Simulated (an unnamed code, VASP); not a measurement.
One calculation of WSe2, two programs

```
CELL_PARAMETERS angstrom
3.27115 0.00000 0.00000
-1.63558 2.83290 0.00000
0.00000 0.00000 13.22067
ATOMIC_POSITIONS crystal
W 0.26514 0.61675 0.25000
W 0.73486 0.38325 0.75000
Se 0.40139 0.71649 0.62339
Se 0.59861 0.28351 0.12339
Se 0.40139 0.71649 0.87661
Se 0.59861 0.28351 0.37661
```

Change from the starting cell: mode 4 (19.3 1/cm) frozen in, largest displacement -0.200 Å.

Alike in both runs: task single point; functional PBEsol; k mesh 12 × 12 × 2; occupations gaussian, width 0.05 eV; no spin polarisation.

|  | VASP | unnamed code |
| --- | --- | --- |
| version | VASP 6.6.1 | unnamed code |
| potentials or method | VASP PAW PBE potentials, release 64 (W_sv, Se) | scalar-relativistic, plane waves, PAW |
| plane-wave cutoff (eV) | 520 | 420 |
| valence electrons in the cell | 52 | 92 |

```csv
,VASP,unnamed code,unnamed code less VASP
gap on the k mesh at the Fermi level (eV),1.03,1.03,+0.005
least direct gap on the mesh (eV),1.60,1.60,+0.003
pressure (GPa),0.5,0.1,-0.42
"traceless stress, the component that is largest in VASP (GPa)",0.23,0.13,-0.096
rms of the force components (eV/Å),0.027,0.017,-0.0101
```

VASP's potentials were made for PBE, not for PBEsol. Atom by atom the forces differ by 0.029 eV/Å (rms over components). VASP's potentials hold 52 valence electrons a cell and the unnamed code's 92, so a difference there can come from the potentials and not from the codes.

Spin-orbit coupling is off throughout.

Cost of the runs:

|  | VASP | unnamed code |
| --- | --- | --- |
| wall time | not given | 28 s |
| run on | 1 core | 2 threads |
| processor | Intel Xeon 8259CL | Arm Neoverse V1 |
| launch command | `mpirun -np 1 vasp_std > vasp.out` | `dft run input.yaml --threads 2 --pin off --max-ram 5120MiB --backend cpu --events-out ev --progress --plain --runs-dir out` |

Each run was timed once on a shared host, so it is rough. A time includes anything else that the run computed. The unnamed code was a development build. These times show the scale of the cost.
